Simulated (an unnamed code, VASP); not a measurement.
## One calculation of MgO, two programs

```
CELL_PARAMETERS angstrom
0.00000 1.98403 2.18620
1.98403 0.00000 2.18620
1.98403 1.98403 0.00000
ATOMIC_POSITIONS crystal
Mg 0.00000 0.00000 0.00000
O 0.50000 0.50000 0.50000
```

Change from the starting cell: epitaxial_xy strain -5.6%.

Alike in both runs: task single point; functional r2SCAN; k mesh 10 × 10 × 10; no spin polarisation.

```csv
,VASP,unnamed code
version,VASP 6.6.1,unnamed code
potentials or method,"VASP PAW PBE potentials, release 64 (Mg_sv, O)","plane waves, PAW"
plane-wave cutoff (eV),920,500
occupations,"gaussian, width 0.01 eV",fixed
valence electrons in the cell,16,16
```

```tsv
	VASP	unnamed code	unnamed code less VASP
gap on the k mesh at the Fermi level (eV)	6.33	6.32	-0.011
pressure (GPa)	19.5	18.7	-0.77
traceless stress, the component that is largest in VASP (GPa)	-18.96	-18.66	+0.302
```

VASP's potentials were made for PBE, not for r2SCAN.

How long it took:

|  | VASP | unnamed code |
| --- | --- | --- |
| wall time | not given | 3 s |
| run on | 1 core | 4 threads |
| processor | Intel Xeon 6975P-C (Granite Rapids) | Intel Xeon at 2.7 GHz |
| launch command | `mpirun -np 1 vasp_std > vasp.out` | `dft run input.yaml --threads 4 --pin off --max-ram 5529MiB --backend cpu --events-out ev --progress --plain --runs-dir out` |

Each run was timed once on a host shared with other jobs, which can slow it. A time includes anything else that the run computed. The unnamed code was a development build. These times show the scale of the cost.
